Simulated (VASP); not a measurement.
The system is Fe.

```
Fe
1.0
     2.37549    0.00000    0.00000
    -1.18775    2.05724    0.00000
     0.00000    0.00000    3.75694
Fe
2
Direct
  0.33333 0.66667 0.25000
  0.66667 0.33333 0.75000
```

This cell differs from its parent crystal: volume scaled by 0.88.

Base run:

```yaml
Program: VASP 6.6.1
Functional: RPBE
Potentials_or_basis: VASP PAW PBE potentials, release 64 (Fe_sv)
Cutoff: 600 eV
k_mesh: 16 × 16 × 9
Occupations: fermi-dirac, width 0.1 eV
Spin: no spin polarisation
```

Its results: band gap on the k mesh zero (band 16 reaches 17.10 eV, above the bottom of band 17 at 14.92 eV); pressure 41.2 GPa.

Question: The run is repeated on the same cell with these changes: potentials or basis from VASP PAW PBE potentials, release 64 (Fe_sv) to VASP PAW PBE potentials, release 64 (Fe); cutoff from 600 eV to 520 eV; further incar settings from ALGO = Normal; EDIFF = 1e-06; NBANDS = 23 to ALGO = Normal; EDIFF = 1e-06; NBANDS = 15; valence electrons from 32 to 16. What comes out?

Answer: Band gap on the k mesh zero (band 8 reaches 9.34 eV, above the bottom of band 9 at 7.16 eV); pressure 44.9 GPa.

Caveats: the PAW data sets were made with another functional, which shifts forces and pressure a little; the run has no spin polarisation.

Of two timed runs behind this (RPBE single point; inputs of 2 atoms), the shorter needed 21 s of wall time and the longer 38 s, on one MPI rank of Intel Xeon Platinum 8375C (Ice Lake) or Intel Xeon Platinum 8488C (Sapphire Rapids). Launch command: `mpirun -np 1 vasp_std > vasp.out`. The hosts were shared with other jobs.
